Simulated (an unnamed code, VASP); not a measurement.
SiS2 in VASP and in the unnamed code

```
Si S
1.0
    -2.71000    2.71000    4.35900
     2.71000   -2.71000    4.35900
     2.71000    2.71000   -4.35900
Si S
2 4
Direct
  0.00000 0.00000 0.00000
  0.75000 0.25000 0.50000
  0.37500 0.35220 0.47720
  0.64780 0.12500 0.02280
  0.87500 0.89780 0.52280
  0.10220 0.62500 0.97720
```

Alike in both runs: task single point; functional PBE; k mesh 4 × 4 × 4; occupations gaussian, width 0.1 eV; no spin polarisation.

|  | VASP | unnamed code |
| --- | --- | --- |
| version | VASP 6.6.1 | unnamed code |
| potentials or method | VASP PAW PBE potentials, release 64 (Si, S), cutoff 500 eV | scalar-relativistic, plane waves, PAW |
| valence electrons in the cell | 32 | 32 |

The unnamed code gave:

* gap on the k mesh at the Fermi level (eV): 3.10
* least direct gap on the mesh (eV): 3.10
* pressure (GPa): 3.4
* traceless stress, the component that is largest in VASP (GPa): -0.37
* rms of the force components (eV/Å): 0.108

Q: What did VASP give for the same quantities?

A: gap on the k mesh at the Fermi level (eV): 3.11; least direct gap on the mesh (eV): 3.11; pressure (GPa): 3.1; traceless stress, the component that is largest in VASP (GPa): -0.31; rms of the force components (eV/Å): 0.091.

Atom by atom the forces differ by 0.017 eV/Å (rms over components). The functional is the same, so the differences come from potentials, cutoffs and numerics.

Time and hardware:

|  | VASP | unnamed code |
| --- | --- | --- |
| wall time | not given | 3.2 s |
| run on | 1 core | 1 thread |
| processor | Intel Xeon 8259CL | Arm Neoverse V1 |
| launch command | `mpirun -np 1 vasp_std > vasp.out` | `dft run input.yaml --threads 1 --pin off --max-ram 2560MiB --backend cpu --events-out ev --progress --plain --runs-dir out` |

Each run was timed once on a shared host, so it is rough. A time includes anything else that the run computed. The unnamed code was a development build. These times show the scale of the cost.
